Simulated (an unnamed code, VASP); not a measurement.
## MnSb in VASP and in the unnamed code

```xyz
4
Lattice="4.0653 0.0000 0.0000 -2.0326 3.5206 0.0000 0.0000 0.0000 5.6620" Properties=species:S:1:pos:R:3 pbc="T T T"
Sb    2.0326    1.1735    4.2465
Sb    0.0000    2.3471    1.4155
Mn    0.0000    0.0000    2.8310
Mn    0.0000    0.0000    0.0000
```

Alike in both runs: task single point; functional PBEsol; k mesh 7 × 7 × 5; occupations fermi-dirac, width 0.05 eV; collinear spin.

|  | VASP | unnamed code |
| --- | --- | --- |
| version | VASP 6.6.1 | unnamed code |
| potentials or method | VASP PAW PBE potentials, release 64 (Sb, Mn_pv) | unnamed-code PAW |
| plane-wave cutoff (eV) | 520 | 420 |
| valence electrons in the cell | 36 | 60 |

```tsv
	VASP	unnamed code	unnamed code less VASP
gap on the k mesh at the Fermi level (eV)	none	none	-
pressure (GPa)	-4.4	-4.4	-0.03
traceless stress, the component that is largest in VASP (GPa)	-0.93	-0.94	0.000
net moment per atom (μB)	1.58	1.58	+0.003
size of the moment on the site where the two differ most (μB)	3.19	3.21	+0.017
```

VASP's potentials were made for PBE, not for PBEsol. Site moments also hang on the region over which each program counts them. A gap of «none» marks a metal or a gap that the smearing closes. VASP's potentials hold 36 valence electrons a cell and the unnamed code's 60, so a difference there can come from the potentials and not from the codes.

Spin-orbit coupling is off throughout.

Cost of the runs:

- unnamed code: 8.4 s of wall time on 2 threads of an Arm Neoverse V1, started by `dft run input.yaml --threads 2 --pin off --max-ram 5632MiB --backend cpu --events-out ev --progress --plain --runs-dir out`.

Each time is that of a single run on a shared host, so it is rough. A time includes anything else that the run computed. The unnamed code was a development build.
